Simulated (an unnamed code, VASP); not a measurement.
# AlGaN2 in VASP and in the unnamed code

Contents of INCAR:

```
SYSTEM = AlGaN2
  ALGO = Normal
  EDIFF = 1E-6
  ENCUT = 600
  GGA = PS
  GGA_COMPAT = .FALSE.
  ISIF = 2
  ISMEAR = 0
  LASPH = .TRUE.
  LCHARG = .FALSE.
  LREAL = .FALSE.
  LWAVE = .FALSE.
  NBANDS = 36
  NELM = 120
  PREC = Accurate
  SIGMA = 0.1
```

Contents of KPOINTS:

```
k-points
0
G
  6 6 6
  0 0 0
```

File POSCAR:

```
AlGaN2
1.0
   -3.1505000000      0.0000000000      0.0000000000
    0.0000000000      5.4568260692      0.0000000000
    1.5752500000     -2.7284130346     -5.0835000000
Al Ga N
2 2 4
Direct
    0.0000000000      0.3333333300      0.0000000000
    0.7500000000      0.4166666700      0.5000000000
    0.5000000000      0.8333333300      0.0000000000
    0.2500000000      0.9166666700      0.5000000000
    0.8115000000      0.1448333300      0.6230000000
    0.3115000000      0.6448333300      0.6230000000
    0.5615000000      0.2281666700      0.1230000000
    0.0615000000      0.7281666700      0.1230000000
```

Input for the unnamed code:

```yaml
crystal:
  lattice:
    - [-3.1505, 0.0, 0.0]
    - [0.0, 5.4568260692, 0.0]
    - [1.57525, -2.7284130346, -5.0835]
  atoms:
    - { symbol: Al, position: [0.0, 0.33333333, 0.0] }
    - { symbol: Ga, position: [0.5, 0.83333333, 0.0] }
    - { symbol: Al, position: [0.75, 0.41666667, 0.5] }
    - { symbol: Ga, position: [0.25, 0.91666667, 0.5] }
    - { symbol: "N", position: [0.8115, 0.14483333, 0.623] }
    - { symbol: "N", position: [0.3115, 0.64483333, 0.623] }
    - { symbol: "N", position: [0.5615, 0.22816667, 0.123] }
    - { symbol: "N", position: [0.0615, 0.72816667, 0.123] }
basis:
  ecutwfc: 420
kpoints:
  mp_grid: { grid: [6, 6, 6] }
hamiltonian:
  xc: pbesol
  pseudopotentials: { kind: paw, paw: { folder: soft_1 } }
scf:
  occupations: { method: gaussian, width: 0.1 }
output:
  forces: true
  stress: true
  eigenvalues: true
```

Alike in both runs: task single point; functional PBEsol; k mesh 6 × 6 × 6; occupations gaussian, width 0.1 eV; no spin polarisation.

|  | VASP | unnamed code |
| --- | --- | --- |
| version | VASP 6.6.1 | unnamed code |
| potentials or method | VASP PAW PBE potentials, release 64 (Al, Ga_d, N) | scalar-relativistic, plane waves, PAW |
| plane-wave cutoff (eV) | 600 | 420 |
| valence electrons in the cell | 52 | 52 |

```tsv
	VASP	unnamed code	unnamed code less VASP
gap on the k mesh at the Fermi level (eV)	2.93	2.91	-0.016
least direct gap on the mesh (eV)	2.93	2.91	-0.016
pressure (GPa)	-0.1	0.2	+0.27
rms of the force components (eV/Å)	0.408	0.413	+0.0053
```

VASP's potentials were made for PBE, not for PBEsol, and the unnamed code warns of the same on its side. With one functional, cell and mesh, what is left measures potentials, basis and numerics.

How long it took:

- unnamed code: 2.6 s of wall time on 8 threads of an Arm Neoverse V2, started by `dft run input.yaml --threads 8 --pin off --max-ram 22528MiB --backend cpu --events-out ev --progress --plain --runs-dir out`.

Each run was timed once on a host shared with other jobs, which can slow it. A run may also have computed things that aren't shown. The unnamed code was a development build. These times show the scale of the cost.
